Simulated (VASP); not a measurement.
# P2C3 (P-3m1) in VASP: notebook

The runs below take P2C3 through single point, relaxation of cell and atoms, with PBE, PBE+D3(BJ).

Everything below comes from runs of VASP 6.6.1. Logs are shortened: lines on timing, memory, paths and dates and some standing lists are left out, and cuts for length are marked.

## 1. The cell of the first run

The structure is trigonal, space group P-3m1 (No. 164). Conventional cell: a = 2.879 Å, b = 2.879 Å, c = 6.581 Å, α = 90.00°, β = 90.00°, γ = 120.00°. P (site symmetry 3m) has 6 C at 1.81 to 2.19 Å within 2.4 Å. C (site symmetry 3m) has 3 P at 1.81 Å within 2.4 Å. Within 2.9 Å of C (site symmetry -3m) lie 6 P at 2.19 Å and 12 C at 2.72 to 2.88 Å.

The cell was generated, and may not be a known phase.

## 2. Single point, PBE

INCAR

```
PREC = Accurate ; ENCUT = 600
EDIFF = 1E-6 ; ISMEAR = 0
SIGMA = 0.1 ; LREAL = False
LASPH = True ; NELM = 120
ALGO = Normal ; ISIF = 2
LWAVE = False ; LCHARG = False
GGA = PE ; NBANDS = 19
GGA_COMPAT = False
```

KPOINTS

```
regular mesh
0
Gamma
  12 12 6
```

POSCAR

```
P2C3
1.0
    2.8792972252      0.0000000000      0.0000000000
   -1.4396486126      2.4935445421      0.0000000000
    0.0000000000      0.0000000000      6.5812958212
P C
2 3
Direct
    0.3333333333      0.6666666667      0.2165859411
    0.6666666667      0.3333333333      0.7834140589
    0.3333333333      0.6666666667      0.6732946022
    0.6666666667      0.3333333333      0.3267053978
    0.0000000000      0.0000000000      0.0000000000
```

Potentials or basis: VASP PAW PBE potentials, release 64 (P, C).

Run with:

```
cat potpaw_PBE.64/P/POTCAR potpaw_PBE.64/C/POTCAR > POTCAR
mpirun -np 1 vasp_std > vasp.out
```

OUTCAR:

```text
PREC = Accurate
   ENCUT = 600
   EDIFF = 1E-6
   ISMEAR = 0
   LREAL = False
   LASPH = True
   NELM = 120
   ISIF = 2
   GGA = PE

 ion  position               nearest neighbor table
   1  0.333  0.667  0.217-   4 1.81   4 1.81   4 1.81   5 2.19   5 2.19   5 2.19
   2  0.667  0.333  0.783-   3 1.81   3 1.81   3 1.81   5 2.19   5 2.19   5 2.19
   3  0.333  0.667  0.673-   2 1.81   2 1.81   2 1.81
   4  0.667  0.333  0.327-   1 1.81   1 1.81   1 1.81
   5  0.000  0.000  0.000-   1 2.19   2 2.19   2 2.19   1 2.19   2 2.19   1 2.19

  LATTYP: Found a hexagonal cell.
 ALAT       =     2.8792972252
 C/A-ratio  =     2.2857299217

  Lattice vectors:

 A1 = (   2.8792972252,   0.0000000000,   0.0000000000)
 A2 = (  -1.4396486126,   2.4935445421,   0.0000000000)
 A3 = (   0.0000000000,   0.0000000000,   6.5812958212)

Analysis of symmetry for initial positions (statically):
=====================================================================
 Subroutine PRICEL returns:
 Original cell was already a primitive cell.

 Routine SETGRP: Setting up the symmetry group for a
 hexagonal supercell.

 Subroutine GETGRP returns: Found 12 space group operations
 (whereof 12 operations were pure point group operations)
 out of a pool of 24 trial point group operations.

The static configuration has the point symmetry D_3d.

Analysis of symmetry for dynamics (positions and initial velocities):
=====================================================================
 Subroutine PRICEL returns:
 Original cell was already a primitive cell.

 Routine SETGRP: Setting up the symmetry group for a
 hexagonal supercell.

 Subroutine GETGRP returns: Found 12 space group operations
 (whereof 12 operations were pure point group operations)
 out of a pool of 24 trial point group operations.

The dynamic configuration has the point symmetry D_3d.

 Subroutine INISYM returns: Found 12 space group operations
 (whereof 12 operations are pure point group operations),
 and found     1 'primitive' translations

----------------------------------------------------------------------------------------

                                     Primitive cell

  volume of cell :      47.2514

  direct lattice vectors                    reciprocal lattice vectors
     2.879297225  0.000000000  0.000000000     0.347306972  0.200517774  0.000000000
    -1.439648613  2.493544542  0.000000000     0.000000000  0.401035547  0.000000000
     0.000000000  0.000000000  6.581295821     0.000000000  0.000000000  0.151945761

  length of vectors
     2.879297225  2.879297225  6.581295821     0.401035547  0.401035547  0.151945761

  position of ions in fractional coordinates (direct lattice)
     0.333333333  0.666666667  0.216585941
     0.666666667  0.333333333  0.783414059
     0.333333333  0.666666667  0.673294602
     0.666666667  0.333333333  0.326705398
     0.000000000  0.000000000  0.000000000

  ion indices of the primitive-cell ions
   primitive index   ion index
                 1           1
                 2           2
                 3           3
                 4           4
                 5           5

----------------------------------------------------------------------------------------

 KPOINTS: regular mesh

Automatic generation of k-mesh.
 Grid dimensions read from file:
 generate k-points for:   12   12    6

 Generating k-lattice:

  Cartesian coordinates                     Fractional coordinates (reciprocal lattice)
     0.028942248  0.016709814  0.000000000     0.083333333  0.000000000  0.000000000
     0.000000000  0.033419629  0.000000000     0.000000000  0.083333333  0.000000000
     0.000000000  0.000000000  0.025324293     0.000000000  0.000000000  0.166666667

  Length of vectors
     0.033419629  0.033419629  0.025324293

  Shift w.r.t. Gamma in fractional coordinates (k-lattice)
     0.000000000  0.000000000  0.000000000

 Subroutine IBZKPT returns following result:
 ===========================================

 Found    100 irreducible k-points:

 Following reciprocal coordinates:
            Coordinates               Weight
  0.000000  0.000000  0.000000      1.000000
  0.083333  0.000000  0.000000      6.000000
  0.166667  0.000000  0.000000      6.000000
  0.250000  0.000000  0.000000      6.000000
  0.333333  0.000000  0.000000      6.000000
  0.416667 -0.000000  0.000000      6.000000
[... 16 lines left out ...]
  0.166667  0.000000  0.166667      6.000000
  0.000000  0.166667  0.166667      6.000000
 [... further k-points ...]
   k-points           NKPTS =    100   k-points in BZ     NKDIM =    100   number of bands    NBANDS=     19
   number of dos      NEDOS =    301   number of ions     NIONS =      5
   total plane-waves  NPLWV =  31104
   dimension x,y,z NGX =    24 NGY =   24 NGZ =   54
   dimension x,y,z NGXF=    48 NGYF=   48 NGZF=  108
   ions per type =               2   3
   NGX,Y,Z   is equivalent  to a cutoff of  13.86, 13.86, 13.64 a.u.
   NGXF,Y,Z  is equivalent  to a cutoff of  27.71, 27.71, 27.28 a.u.
 SYSTEM =  unknown system
   PREC   = accura    normal or accurate (medium, high low for compatibility)
   ISTART =      0    job   : 0-new  1-cont  2-samecut
   ICHARG =      2    charge: 1-file 2-atom 10-const
   ISPIN  =      1    spin polarized calculation?
   LNONCOLLINEAR =      F non collinear calculations
   LSORBIT =      F    spin-orbit coupling
   LASPH  =      T    aspherical Exc in radial PAW
   ENCUT  =  600.0 eV  44.10 Ry    6.64 a.u.   5.75  5.75 13.14*2*pi/ulx,y,z
   NELM   =    120;   NELMIN=  2; NELMDL= -5     # of ELM steps
   EDIFF  = 0.1E-05   stopping-criterion for ELM
   LREAL  =      F    real-space projection
   EDIFFG = 0.1E-04   stopping-criterion for IOM
   NSW    =      0    number of steps for IOM
   IBRION =     -1    ionic relax: 0-MD 1-quasi-New 2-CG
   NFREE  =      0    steps in history (QN), initial steepest desc. (CG)
   ISIF   =      2    stress and relaxation
   ISYM   =      2    0-nonsym 1-usesym 2-fastsym
   POTIM  = 0.5000    time-step for ionic-motion
   TEBEG  =    0.0;   TEEND  =   0.0 temperature during run
   PSTRESS=    0.0 pullay stress
   NELECT =      22.0000    total number of electrons
   NUPDOWN=      -1.0000    fix difference up-down
   EMIN   =  10.00;   EMAX   =-10.00  energy-range for DOS
   EFERMI =   0.00;   METHOD = LEGACY
   ISMEAR =     0;   SIGMA  =   0.10  broadening in eV -4-tet -1-fermi 0-gaus
   EFERMI_NEDOS =   21; number of points for ismear=-14 and -15
   IALGO  =     38    algorithm
   IMIX   =      4    mixing-type and parameters
     AMIX     =   0.40;   BMIX     =  1.00
     AMIX_MAG =   1.60;   BMIX_MAG =  1.00
  volume/ion in A,a.u.               =       9.45        63.77
  Fermi-wavevector in a.u.,A,eV,Ry     =   1.268851  2.397781 21.905155  1.609983
  Thomas-Fermi vector in A             =   2.401924
   LORBIT       =      0    0 simple, 1 ext, 2 COOP (PROOUT), +10 PAW based schemes
   GGA     = PE    functional components
   LHFCALC =     F    Hartree Fock is set to
   AEXX    =    0.0000 exact exchange contribution
   IVDW    =     0    specifies the selected vdW correction
   LEPSILON=     F    determine dielectric tensor
   LRPA    =     F    only Hartree local field effects (RPA)
 non-spin polarized calculation
 Gauss-broadening in eV      SIGMA  =   0.10
  energy-cutoff  :      600.00
  volume of cell :       47.25
 maximum number of plane-waves:      1599
 NGX is ok and might be reduce to    24

 number of electron      22.0000000 magnetization

 Free energy of the ion-electron system (eV)
  ---------------------------------------------------
  ext. energy  EPLUGINS =         0.00000000
  ---------------------------------------------------
  free energy    TOTEN  =       -31.24919717 eV

  energy without entropy =      -31.23843256  energy(sigma->0) =      -31.24381486

 E-fermi :   8.8173     XC(G=0): -11.8899

 val. band max:        8.8163210953   @ k =   0.5000   0.0000   0.5000
 cond. band min:       8.8214802867   @ k =   0.4167  -0.0000   0.3333
 fundamental gap:      0.0051591915
 Fermi energy:         8.8173440247

 k-point     1 :       0.0000    0.0000    0.0000
  band No.  band energies     occupation
      1      -9.9012      2.00000
      2      -8.4887      2.00000
      3      -3.9140      2.00000
      4       2.4710      2.00000
      5       4.7521      2.00000
      6       6.7508      2.00000
[... 11 lines left out ...]
     18      15.6763      0.00000
     19      15.6763      0.00000

 k-point     2 :       0.0833    0.0000    0.0000
  band No.  band energies     occupation
      1      -9.7553      2.00000
      2      -8.3459      2.00000
      3      -3.7889      2.00000
      4       2.5722      2.00000
      5       4.7970      2.00000
      6       5.8419      2.00000
[... 11 lines left out ...]
     18      15.9528      0.00000
     19      15.9830      0.00000

 k-point     3 :       0.1667    0.0000    0.0000
  band No.  band energies     occupation
      1      -9.3192      2.00000
      2      -7.9196      2.00000
      3      -3.4211      2.00000
      4       2.7485      2.00000
      5       3.9061      2.00000
      6       4.5465      2.00000
[... 11 lines left out ...]
     18      16.9034      0.00000
     19      16.9078      0.00000

 k-point     4 :       0.2500    0.0000    0.0000
  band No.  band energies     occupation
      1      -8.5974      2.00000
      2      -7.2171      2.00000
      3      -2.8473      2.00000
      4       1.4585      2.00000
      5       2.4454      2.00000
      6       3.8490      2.00000
[... 407 lines left out ...]
     18      15.8904      0.00000
     19      15.9470      0.00000

 k-point    23 :       0.1667    0.0000    0.1667
  band No.  band energies     occupation
      1      -9.2772      2.00000
      2      -8.0108      2.00000
      3      -3.2484      2.00000
      4       2.1993      2.00000
      5       3.9811      2.00000
      6       4.4557      2.00000
[... 11 lines left out ...]
     18      16.8958      0.00000
     19      17.0043      0.00000

 k-point    24 :       0.0000    0.1667    0.1667
  band No.  band energies     occupation
      1      -9.2772      2.00000
      2      -8.0108      2.00000
      3      -3.2478      2.00000
      4       2.2161      2.00000
      5       3.7703      2.00000
      6       4.6183      2.00000
[... 11 lines left out ...]
     18      16.8074      0.00000
     19      17.0885      0.00000

 [... further k-points ...]

------------------------ aborting loop because EDIFF is reached ----------------------------------------

  FORCE on cell =-STRESS in cart. coord.  units (eV):
  Direction    XX          YY          ZZ          XY          YZ          ZX
  --------------------------------------------------------------------------------------
  -------------------------------------------------------------------------------------
  Total       -0.1569263     -0.1569263     -0.0989192     -0.0000000      0.0000000      0.0000000
  in kB       -5.3209751     -5.3209751     -3.3540993     -0.0000000      0.0000000      0.0000000
  external PRESSURE =      -4.6653499 kB  Pullay stress =       0.0000000 kB

 VOLUME and BASIS-vectors are now :
 -----------------------------------------------------------------------------
  energy-cutoff  :      600.00
  volume of cell :       47.25
      direct lattice vectors                 reciprocal lattice vectors
     2.879297225  0.000000000  0.000000000     0.347306972  0.200517774  0.000000000
    -1.439648613  2.493544542  0.000000000     0.000000000  0.401035547  0.000000000
     0.000000000  0.000000000  6.581295821     0.000000000  0.000000000  0.151945761

 POSITION                                       TOTAL-FORCE (eV/Angst)
 -----------------------------------------------------------------------------------
     -0.00000      1.66236      1.42542        -0.000000     -0.000000      0.027637
      1.43965      0.83118      5.15588        -0.000000      0.000000     -0.027637
     -0.00000      1.66236      4.43115         0.000000     -0.000000      0.028150
      1.43965      0.83118      2.15014         0.000000      0.000000     -0.028150
      0.00000      0.00000      0.00000         0.000000      0.000000      0.000000
 -----------------------------------------------------------------------------------
    total drift:                                0.000000     -0.000000      0.000000

  FREE ENERGIE OF THE ION-ELECTRON SYSTEM (eV)
  ---------------------------------------------------
  free  energy   TOTEN  =       -31.2491971712 eV

  energy  without entropy=      -31.2384325581  energy(sigma->0) =      -31.24381486
```

Run time: 53 s. Hardware: 1 thread of Intel Xeon 8259CL, shared host; peak memory 0.23 GiB.

Results:

| Quantity | Value |
| --- | --- |
| Free energy | -31.2492 eV |
| Pressure | -0.5 GPa |
| Largest force | 0.028 eV/Å |
| Band gap on the k mesh | zero (bands 11 and 12 overlap by 1.91 eV) |

Forces in eV/Å, atoms in the order of the input:
```
P    0.000  0.000  0.028
P    0.000  0.000 -0.028
C    0.000  0.000  0.028
C    0.000  0.000 -0.028
C    0.000  0.000  0.000
```

Levels at points of the mesh, in eV from the Fermi level:
```
           k point  band 9  band 10  band 11  band 12  band 13  band 14
(0.00, 0.00, 0.00)   -1.72     0.12     0.12     2.24     4.67     4.67
(0.50, 0.00, 0.00)   -2.58    -1.81    -0.74    -0.39    -0.24     3.68
(0.00, 0.00, 0.50)   -0.59    -0.15     0.13     0.13     4.52     4.52
(0.50, 0.00, 0.50)   -3.74    -3.54     0.00     0.00     0.60     3.61
```

(Continued in part 2 of 3.)

The gap in the log of VASP goes by the Fermi energy; the results here count the filled bands.